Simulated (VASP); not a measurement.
Wanted: the native input for a VASP 6.6.1 run.

- Task: single point
- Functional: PBEsol
- Dispersion: D3(BJ)
- Potentials or basis: VASP PAW PBE potentials, release 64 (Se, W_sv)
- Cutoff: 400 eV
- k mesh: 12 × 12 × 1
- Occupations: gaussian, width 0.03 eV
- Spin: no spin polarisation
- Dipole correction: yes
- Further INCAR settings: ALGO = Normal; EDIFF = 1e-06; NBANDS = 20; NELMDL = -8

The structure of WSe2 lies in POSCAR:

```
WSe2
1.0
    3.2404359029      0.0000000000      0.0000000000
   -1.6202179514      2.8062998112      0.0000000000
    0.0000000000      0.0000000000     30.5199999966
Se W
2 1
Direct
    0.6666666667      0.3333333333      0.2293367541
    0.6666666667      0.3333333333      0.3394705854
    0.3333333333      0.6666666667      0.2844036698
```

These files were run (other wordings do the same):

INCAR

```
SYSTEM = WSe2
ALGO = Normal
DIPOL = 0.5 0.5 0.284
EDIFF = 1E-6
ENCUT = 400
GGA = PS
GGA_COMPAT = .False.
IDIPOL = 3
ISIF = 2
ISMEAR = 0
IVDW = 12
LASPH = .True.
LCHARG = .False.
LDIPOL = .True.
LREAL = .False.
LWAVE = .False.
NBANDS = 20
NELM = 120
NELMDL = -8
PREC = Accurate
SIGMA = 0.03
```

KPOINTS

```
k-points
0
Gamma
  12 12 1
  0 0 0
```

Potentials or basis: VASP PAW PBE potentials, release 64 (Se, W_sv).

The run is started by

```bash
$ cat potpaw_PBE.64/Se/POTCAR potpaw_PBE.64/W_sv/POTCAR > POTCAR
$ mpirun -np 1 vasp_std > vasp.out
```

Results of the run:

The largest force is 0.066 eV/Å and the band gap on the k mesh is 1.65 eV (least direct gap 1.81 eV). The dispersion energy per atom is -0.292 eV.

Caveat: the PAW data sets were made with another functional, which shifts forces and pressure a little; spin-orbit coupling is left out, which moves the levels of the heavy elements.

It took 2.7 min on 1 thread of Intel Xeon 8481C, on a shared host, peak memory 0.37 GiB.
